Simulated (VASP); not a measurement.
# Sn: single point with r2SCAN

Crystal: Sn.

```
Sn
1.0
     0.00000    3.14823    3.24560
     3.14823    0.00000    3.24560
     3.14823    3.14823    0.00000
Sn
2
Direct
  0.50000 0.50000 0.50000
  0.75000 0.75000 0.75000
```

This cell differs from its parent crystal: strain -0.030 along x and y, +0.000 along z.

```yaml
Program: VASP 6.6.1
Task: single point
Functional: r2SCAN
Potentials_or_basis: VASP PAW PBE potentials, release 64 (Sn_d)
Cutoff: 550 eV
k_mesh: 12 × 12 × 12
Occupations: gaussian, width 0.15 eV
Spin: no spin polarisation
```

- Pressure: 5.1 GPa
- Band gap on the k mesh: zero (filled and empty bands touch)

Stress tensor (GPa, compression positive):
```
5.54 0.00 0.00
0.00 5.54 0.00
0.00 0.00 4.36
```

Levels at points of the mesh, in eV from the Fermi level:
```tsv
k point	band 10	band 11	band 12	band 13	band 14	band 15	band 16	band 17	band 18	band 19
(0.00, 0.00, 0.00)	-22.17	-11.68	-0.27	-0.03	-0.03	-0.03	2.06	2.06	2.20	5.35
(0.50, 0.00, 0.00)	-22.12	-9.83	-6.97	-1.61	-1.36	0.15	3.21	3.35	5.81	9.03
(0.50, 0.50, 0.00)	-22.09	-8.29	-8.29	-2.88	-2.88	0.88	0.88	8.43	8.43	10.15
(0.50, 0.00, 0.50)	-22.11	-8.16	-8.16	-3.07	-3.07	0.66	0.66	8.40	8.40	10.14
```

Run time: 16 min on 1 thread of Oxide Virtual Turin-like Processor, with other jobs on the host, peak memory 0.31 GiB.

Caveat: the cell differs from its parent crystal (strain -0.030 along x and y, +0.000 along z); the cell stands under pressure; the PAW data sets were made with another functional, which shifts forces and pressure a little; spin-orbit coupling is left out, which moves the levels of the heavy elements.
